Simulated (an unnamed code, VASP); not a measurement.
**One calculation of Ge5P, two programs**

```xyz
6
Lattice="0.0000 3.8905 3.8905 3.8905 0.0000 3.8905 3.8905 3.8905 0.0000" Properties=species:S:1:pos:R:3 pbc="T T T"
Ge    1.9452    1.9452    1.9452
Ge    4.8651    2.9159    2.9159
Ge    4.8651    4.8651    4.8651
Ge    2.9159    2.9159    4.8651
Ge    2.9159    4.8651    2.9159
P     0.0000    0.0000    0.0000
```

Change from the starting cell: species swapped into the ZrNi5 type (F-43m, No. 216).

Alike in both runs: functional PBE; k mesh 8 × 8 × 8; occupations gaussian, width 0.1 eV; no spin polarisation.

The unnamed code relaxed the structure, and its values are those at the end. VASP's run is a single point on that final structure, the one shown.

|  | VASP | unnamed code |
| --- | --- | --- |
| version | VASP 6.6.1 | unnamed code |
| potentials or method | VASP PAW PBE potentials, release 64 (Ge_d, P) | scalar-relativistic, plane waves, PAW |
| plane-wave cutoff (eV) | 520 | 420 |
| valence electrons in the cell | 75 | 75 |

```csv
,VASP,unnamed code,unnamed code less VASP
gap on the k mesh at the Fermi level (eV),none,none,-
pressure (GPa),0.0,0.0,-0.03
```

A gap of «none» marks a metal or a gap that the smearing closes.

Cost of the runs:

|  | unnamed code | VASP |
| --- | --- | --- |
| wall time | 132 s | not given |
| run on | 1 thread | 1 core |
| processor | Intel Xeon at 2.5 GHz (Skylake/Cascade Lake) | Intel Xeon 6975P-C (Granite Rapids) |
| launch command | `dft run input.yaml --threads 1 --pin off --max-ram 2560MiB --backend cpu --events-out ev --progress --plain --runs-dir out` | `mpirun -np 1 vasp_std > vasp.out` |

Each time is that of a single run on a shared host, so it is rough. The unnamed code's time covers its whole relaxation, of 5 steps. The unnamed code was a development build.
